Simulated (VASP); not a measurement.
# Na7Ta8O24 (a cell with a defect) in VASP: a series of runs

The runs below take Na7Ta8O24 (a cell with a defect) through single point, with PBE.

All numbers are computed with VASP 6.6.1; they aren't measurements. Logs are shortened: lines on timing, memory, paths and dates and some standing lists are left out, and cuts for length are marked.

### 1 The cell of the first run

The cell holds a defect, 39 atoms: a = 9.799 Å, b = 8.032 Å, c = 9.840 Å, α = 65.59°, β = 48.28°, γ = 66.12°.

### 2 Single point, PBE

INCAR

```
SYSTEM = Na7Ta8O24
PREC = Accurate ; ENCUT = 520
EDIFF = 1E-6 ; ISMEAR = -1
SIGMA = 0.05 ; LREAL = Auto
LASPH = .TRUE. ; NELM = 120
ALGO = Normal ; ISIF = 2
LWAVE = .FALSE. ; LCHARG = .FALSE.
GGA = PE ; NBANDS = 166
GGA_COMPAT = .FALSE.
```

KPOINTS

```
Automatic mesh
0
G
  1 1 1
  0 0 0
```

POSCAR

```
Na7Ta8O24
1.0
    0.0000000000      8.0102090000      5.6441830000
    5.7149840000      0.0000000000      5.6441830000
    5.7149840000      8.0102090000      0.0000000000
Na Ta O
7 8 24
Direct
    0.7944683176      0.2035680678      0.3516565837
    0.5464325186      0.3800257482      0.1190307671
    0.0990425941      0.3745423340      0.5928619492
    0.3460620450      0.0978994637      0.8841680277
    0.3904790727      0.6374464924      0.8596880577
    0.0944601049      0.8890657659      0.6077188270
    0.8817669333      0.6425989492      0.3317344872
   -0.0252338628      0.0048943381     -0.0077989831
    0.2381917446      0.7404618532      0.2375636320
   -0.0446765000      0.5123615485     -0.0128500888
    0.2341496024      0.2674819003      0.1895097553
    0.4455206962      0.5082222990      0.5201095389
    0.7593395427      0.2473074778      0.6968771428
    0.4647411189      0.0039183842      0.4936858086
    0.7422818265      0.7602562733      0.7280418567
    0.0730756804      0.8976936940      0.1316880155
    0.3380058312      0.5817552750      0.3697784476
    0.3309969959      0.1883164282      0.3510201649
    0.1055243148      0.3192492972      0.0817492008
    0.8894492265      0.3192642401     -0.0203832633
    0.2095534837      0.5224745175      0.1949553125
    0.6736333350      1.0820857833      0.2470168004
    0.9628602794      0.2645981499      0.4345814103
    0.4285007685      0.2758704399      0.5473164667
    0.2999481052     -0.0059817330      0.1704266379
    0.7243720907      0.5485313570      0.2486362291
    0.4597339724      0.3099434105     -0.0622786751
    0.6047076103      0.4373564050      0.5832763737
    0.8847743516      0.0830185070      0.7931344271
    0.8984319765      0.6742137014      0.7930345009
    0.6211881032      0.8789050015      0.5538374174
    0.4216786923      0.8088271223      0.4759008840
    0.7218442002      1.0200553803      0.6778321378
    0.2047847031      0.5706153858      0.7661512613
    0.4901365990      0.7358867245      0.9399009943
   -0.0956410006      0.7988782982      1.0108730502
    0.7550938376      0.4917650966      0.7086757095
    0.2126506570      0.0293152750      0.7685347278
   -0.0128269287      0.7498335070      0.4384462852
```

Potentials or basis: VASP PAW PBE potentials, release 64 (Na_pv, Ta_pv, O).

Run with:

```
> cat potpaw_PBE.64/Na_pv/POTCAR potpaw_PBE.64/Ta_pv/POTCAR potpaw_PBE.64/O/POTCAR > POTCAR
> mpirun -np 1 vasp_gam > vasp.out
```

OUTCAR:

```text
SYSTEM = Na7Ta8O24
   PREC = Accurate
   ENCUT = 520
   EDIFF = 1E-6
   ISMEAR = -1
   LREAL = Auto
   LASPH = .TRUE.
   NELM = 120
   ISIF = 2
   GGA = PE

 ion  position               nearest neighbor table
   1  0.794  0.204  0.352-  12 3.08  10 3.13
   2  0.546  0.380  0.119-  18 2.31  11 3.09   9 3.14
   3  0.099  0.375  0.593-
   4  0.346  0.098  0.884-  25 2.35  11 3.14
   5  0.390  0.637  0.860-  35 2.09  27 2.36
   6  0.094  0.889  0.608-  29 2.18  30 2.33
   7  0.882  0.643  0.332-
   8  0.975  0.005  0.992-  38 1.87  16 1.91  36 1.94  20 2.29  22 2.31  29 2.42
   9  0.238  0.740  0.238-  39 1.86  17 1.89  25 2.07  21 2.12  16 2.19  35 2.25   2 3.14
  10  0.955  0.512  0.987-  20 1.95  34 1.98  26 2.04  19 2.05  30 2.10  36 2.23   1 3.13
  11  0.234  0.267  0.190-  27 1.94  19 1.97  21 1.98  25 2.08  23 2.09  18 2.12   2 3.09   4 3.14

  12  0.446  0.508  0.520-  24 1.83  28 1.85  34 2.03  17 2.12  32 2.21  26 2.23   1 3.08
  13  0.759  0.247  0.697-  29 1.83  23 1.93  37 2.00  33 2.10  28 2.20  27 2.24
  14  0.465  0.004  0.494-  31 1.78  32 1.88  22 1.91  38 2.15  18 2.25  24 2.29
  15  0.742  0.760  0.728-  30 1.82  33 1.89  35 1.92  37 2.19  39 2.20  31 2.39
  16  0.073  0.898  0.132-   8 1.91   9 2.19
  17  0.338  0.582  0.370-   9 1.89  12 2.12
  18  0.331  0.188  0.351-  11 2.12  14 2.25   2 2.31
  19  0.106  0.319  0.082-  11 1.97  10 2.05
  20  0.889  0.319  0.980-  10 1.95   8 2.29
  21  0.210  0.522  0.195-  11 1.98   9 2.12
  22  0.674  0.082  0.247-  14 1.91   8 2.31
  23  0.963  0.265  0.435-  13 1.93  11 2.09
  24  0.429  0.276  0.547-  12 1.83  14 2.29
  25  0.300  0.994  0.170-   9 2.07  11 2.08   4 2.35
  26  0.724  0.549  0.249-  10 2.04  12 2.23
  27  0.460  0.310  0.938-  11 1.94  13 2.24   5 2.36
  28  0.605  0.437  0.583-  12 1.85  13 2.20
  29  0.885  0.083  0.793-  13 1.83   6 2.18   8 2.42
  30  0.898  0.674  0.793-  15 1.82  10 2.10   6 2.33
  31  0.621  0.879  0.554-  14 1.78  15 2.39
  32  0.422  0.809  0.476-  14 1.88  12 2.21
  33  0.722  0.020  0.678-  15 1.89  13 2.10
  34  0.205  0.571  0.766-  10 1.98  12 2.03
  35  0.490  0.736  0.940-  15 1.92   5 2.09   9 2.25
  36  0.904  0.799  0.011-   8 1.94  10 2.23
  37  0.755  0.492  0.709-  13 2.00  15 2.19
  38  0.213  0.029  0.769-   8 1.87  14 2.15
  39  0.987  0.750  0.438-   9 1.86  15 2.20

  LATTYP: Found a face centered orthorhombic cell.
 ALAT       =    11.2883660000
 B/A-ratio  =     1.0125440653
 C/A-ratio  =     1.4191972514

  Lattice vectors:

 A1 = (   5.7149840000,   8.0102090000,   0.0000000000)
 A2 = (   0.0000000000,   8.0102090000,   5.6441830000)
 A3 = (   5.7149840000,   0.0000000000,   5.6441830000)

Analysis of symmetry for initial positions (statically):
=====================================================================
 Subroutine PRICEL returns:
 Original cell was already a primitive cell.

 Routine SETGRP: Setting up the symmetry group for a
 face centered orthorhombic supercell.

 Subroutine GETGRP returns: Found  1 space group operations
 (whereof  1 operations were pure point group operations)
 out of a pool of  8 trial point group operations.

The static configuration has the point symmetry C_1 .

Analysis of symmetry for dynamics (positions and initial velocities):
=====================================================================
 Subroutine PRICEL returns:
 Original cell was already a primitive cell.

 Routine SETGRP: Setting up the symmetry group for a
 face centered orthorhombic supercell.

 Subroutine GETGRP returns: Found  1 space group operations
 (whereof  1 operations were pure point group operations)
 out of a pool of  8 trial point group operations.

The dynamic configuration has the point symmetry C_1 .

 Subroutine INISYM returns: Found  1 space group operations
 (whereof  1 operations are pure point group operations),
 and found     1 'primitive' translations

----------------------------------------------------------------------------------------

                                     Primitive cell

  volume of cell :     516.7613

  direct lattice vectors                    reciprocal lattice vectors
     0.000000000  8.010209000  5.644183000    -0.087489309  0.062420344  0.088586780
     5.714984000  0.000000000  5.644183000     0.087489309 -0.062420344  0.088586780
     5.714984000  8.010209000  0.000000000     0.087489309  0.062420344 -0.088586780

  length of vectors
     9.798992293  8.032300035  9.839943615     0.139277766  0.139277766  0.139277766

  position of ions in fractional coordinates (direct lattice)
     0.794468318  0.203568068  0.351656584
     0.546432519  0.380025748  0.119030767
     0.099042594  0.374542334  0.592861949
     0.346062045  0.097899464  0.884168028
     0.390479073  0.637446492  0.859688058
     0.094460105  0.889065766  0.607718827
[... 31 lines left out ...]
     0.212650657  0.029315275  0.768534728
     0.987173071  0.749833507  0.438446285

  ion indices of the primitive-cell ions
   primitive index   ion index
                 1           1
                 2           2
                 3           3
                 4           4
                 5           5
                 6           6
[... 31 lines left out ...]
                38          38
                39          39

----------------------------------------------------------------------------------------

 KPOINTS: Automatic mesh

Automatic generation of k-mesh.
 Grid dimensions read from file:
 generate k-points for:    1    1    1

 Generating k-lattice:

  Cartesian coordinates                     Fractional coordinates (reciprocal lattice)
    -0.087489309  0.062420344  0.088586780     1.000000000 -0.000000000 -0.000000000
     0.087489309 -0.062420344  0.088586780     0.000000000  1.000000000  0.000000000
     0.087489309  0.062420344 -0.088586780     0.000000000  0.000000000  1.000000000

  Length of vectors
     0.139277766  0.139277766  0.139277766

  Shift w.r.t. Gamma in fractional coordinates (k-lattice)
     0.000000000  0.000000000  0.000000000

 Subroutine IBZKPT returns following result:
 ===========================================

 Found      1 irreducible k-points:

 Following reciprocal coordinates:
            Coordinates               Weight
  0.000000  0.000000  0.000000      1.000000
   k-points           NKPTS =      1   k-points in BZ     NKDIM =      1   number of bands    NBANDS=    166
   number of dos      NEDOS =    301   number of ions     NIONS =     39
   total plane-waves  NPLWV = 384000
   dimension x,y,z NGX =    80 NGY =   60 NGZ =   80
   dimension x,y,z NGXF=   160 NGYF=  120 NGZF=  160
   ions per type =               7   8  24
   NGX,Y,Z   is equivalent  to a cutoff of  13.57, 12.42, 13.52 a.u.
   NGXF,Y,Z  is equivalent  to a cutoff of  27.14, 24.84, 27.03 a.u.
 SYSTEM =  Na7Ta8O24
   PREC   = accura    normal or accurate (medium, high low for compatibility)
   ISTART =      0    job   : 0-new  1-cont  2-samecut
   ICHARG =      2    charge: 1-file 2-atom 10-const
   ISPIN  =      1    spin polarized calculation?
   LNONCOLLINEAR =      F non collinear calculations
   LSORBIT =      F    spin-orbit coupling
   LASPH  =      T    aspherical Exc in radial PAW
   ENCUT  =  520.0 eV  38.22 Ry    6.18 a.u.  18.22 14.93 18.30*2*pi/ulx,y,z
   NELM   =    120;   NELMIN=  2; NELMDL= -5     # of ELM steps
   EDIFF  = 0.1E-05   stopping-criterion for ELM
   LREAL  =      T    real-space projection
   EDIFFG = 0.1E-04   stopping-criterion for IOM
   NSW    =      0    number of steps for IOM
   IBRION =     -1    ionic relax: 0-MD 1-quasi-New 2-CG
   NFREE  =      0    steps in history (QN), initial steepest desc. (CG)
   ISIF   =      2    stress and relaxation
   ISYM   =      2    0-nonsym 1-usesym 2-fastsym
   POTIM  = 0.5000    time-step for ionic-motion
   TEBEG  =    0.0;   TEEND  =   0.0 temperature during run
   PSTRESS=    0.0 pullay stress
   NELECT =     281.0000    total number of electrons
   NUPDOWN=      -1.0000    fix difference up-down
   EMIN   =  10.00;   EMAX   =-10.00  energy-range for DOS
   EFERMI =   0.00;   METHOD = LEGACY
   ISMEAR =    -1;   SIGMA  =   0.05  broadening in eV -4-tet -1-fermi 0-gaus
   EFERMI_NEDOS =   21; number of points for ismear=-14 and -15
   IALGO  =     38    algorithm
   IMIX   =      4    mixing-type and parameters
     AMIX     =   0.40;   BMIX     =  1.00
     AMIX_MAG =   1.60;   BMIX_MAG =  1.00
  volume/ion in A,a.u.               =      13.25        89.42
  Fermi-wavevector in a.u.,A,eV,Ry     =   1.336227  2.525103 24.293243  1.785503
  Thomas-Fermi vector in A             =   2.464870
   LORBIT       =      0    0 simple, 1 ext, 2 COOP (PROOUT), +10 PAW based schemes
   GGA     = PE    functional components
   LHFCALC =     F    Hartree Fock is set to
   AEXX    =    0.0000 exact exchange contribution
   IVDW    =     0    specifies the selected vdW correction
   LEPSILON=     F    determine dielectric tensor
   LRPA    =     F    only Hartree local field effects (RPA)
 non-spin polarized calculation
  energy-cutoff  :      520.00
  volume of cell :      516.76
 maximum number of plane-waves:      6947
 NGX is ok and might be reduce to    80
   NGX = 37   NGY = 29   NGZ = 37

 number of electron     281.0000002 magnetization

 Free energy of the ion-electron system (eV)
  ---------------------------------------------------
  ext. energy  EPLUGINS =         0.00000000
  ---------------------------------------------------
  free energy    TOTEN  =      -317.53549221 eV

  energy without entropy =     -317.40981219  energy(sigma->0) =     -317.47265220

 E-fermi :   1.3011     XC(G=0): -10.0349

 val. band max:        1.2650382842   @ k =   0.0000   0.0000   0.0000
 cond. band min:       3.9034907841   @ k =   0.0000   0.0000   0.0000
 fundamental gap:      2.6384525000
 Fermi energy:         1.3010938508

 k-point     1 :       0.0000    0.0000    0.0000
  band No.  band energies     occupation
      1     -33.5163      2.00000
      2     -33.4922      2.00000
      3     -33.4476      2.00000
      4     -33.4256      2.00000
      5     -33.3837      2.00000
      6     -33.3561      2.00000
[... 144 lines left out ...]
    151       5.4821      0.00000
    152       5.6368      0.00000
 [bands above 152 left out]

------------------------ aborting loop because EDIFF is reached ----------------------------------------

  FORCE on cell =-STRESS in cart. coord.  units (eV):
  Direction    XX          YY          ZZ          XY          YZ          ZX
  --------------------------------------------------------------------------------------
  -------------------------------------------------------------------------------------
  Total      -31.0020771      1.3783095    -19.4078720     -0.2206208     -5.5804924     -0.9939044
  in kB      -96.1194829      4.2733392    -60.1725690     -0.6840174    -17.3018745     -3.0815218
  external PRESSURE =     -50.6729042 kB  Pullay stress =       0.0000000 kB

 VOLUME and BASIS-vectors are now :
 -----------------------------------------------------------------------------
  energy-cutoff  :      520.00
  volume of cell :      516.76
      direct lattice vectors                 reciprocal lattice vectors
     0.000000000  8.010209000  5.644183000    -0.087489309  0.062420344  0.088586780
     5.714984000  0.000000000  5.644183000     0.087489309 -0.062420344  0.088586780
     5.714984000  8.010209000  0.000000000     0.087489309  0.062420344 -0.088586780

 POSITION                                       TOTAL-FORCE (eV/Angst)
 -----------------------------------------------------------------------------------
      3.17310      9.18070      5.63310        -0.368053      0.425115     -0.301567
      2.85210      5.33050      5.22910        -0.388146      0.467001      0.240662
      5.52870      5.54230      2.67300        -0.045911      0.070380     -0.020764
      5.61250      9.85440      2.50580        -0.213980     -0.100231      0.293721
      8.55610     10.01410      5.80180        -0.889140     -0.912608     -0.534434
      8.55410      5.62460      5.55120        -0.461258      0.328608      0.386996
[... 31 lines left out ...]
      4.55970      7.85950      1.36570        -0.518599     -0.623170      0.583532
      6.79100     11.41951      9.80398         1.265609      1.279569     -0.718263
 -----------------------------------------------------------------------------------
    total drift:                               -0.002702     -0.006315     -0.005432

  FREE ENERGIE OF THE ION-ELECTRON SYSTEM (eV)
  ---------------------------------------------------
  free  energy   TOTEN  =      -317.5354922086 eV

  energy  without entropy=     -317.4098121879  energy(sigma->0) =     -317.47265220
```

It took 7.7 min on 1 thread of Intel Xeon 8481C, shared host; peak memory 0.76 GiB.

Results:

```yaml
Free_energy: -317.5355 eV
Pressure: -5.1 GPa
Largest_force: 3.397 eV/Å
Band_gap_on_the_k_mesh: zero (an odd number of electrons rules out a gap without spin polarisation)
```

Forces on the atoms (eV/Å):
```
Na  -0.368  0.425 -0.302
Na  -0.388  0.467  0.241
Na  -0.046  0.070 -0.021
Na  -0.214 -0.100  0.294
Na  -0.889 -0.913 -0.534
Na  -0.461  0.329  0.387
Na   0.295 -0.112 -0.513
Ta   1.230 -0.708 -2.649
Ta   1.153 -0.674  1.184
Ta   1.192  0.876 -1.163
Ta  -0.157  3.323 -0.688
Ta   1.225  0.105  2.317
Ta   1.772 -0.493  0.219
Ta  -0.473 -2.699  0.242
Ta  -1.254 -2.204 -0.428
O   -0.501 -2.355  0.686
O    0.163 -0.986  0.673
O   -0.044 -1.398 -0.766
O    0.931 -2.151 -0.032
O   -0.636  0.921  0.868
O   -0.077 -0.082  0.957
O   -1.159  0.157  1.441
O    0.184  0.038  0.163
O   -0.851  0.014 -0.950
O   -0.397 -0.011 -1.712
O   -1.612 -0.679 -0.171
O   -0.951  0.653  0.061
O   -0.111  0.351 -0.655
O    1.487  0.529  1.089
O    0.250  1.271 -0.544
O    0.041  3.219 -0.756
O    0.083 -0.261 -0.843
O    0.587 -0.675  0.090
O   -0.922  0.025  0.307
O    0.867  1.013  0.120
O   -0.190  1.877  1.273
O   -0.506  0.183  0.246
O   -0.519 -0.623  0.584
O    1.266  1.280 -0.718
```

Stress tensor (GPa, compression positive):
```
-9.61 -0.07 -0.31
-0.07  0.43 -1.73
-0.31 -1.73 -6.02
```

Caveat: the k points lie up to 0.88 Å⁻¹ apart, too coarse for converged energies and pressures of a metal; the atoms stand as in a frame of molecular dynamics; spin-orbit coupling is left out, which moves the levels of the heavy elements; an odd number of electrons without spin polarisation forces a metal; a magnetic or distorted state may lie lower.

[end of part 1 of 3]

The gap in the log of VASP goes by the Fermi energy; the results here count the filled bands.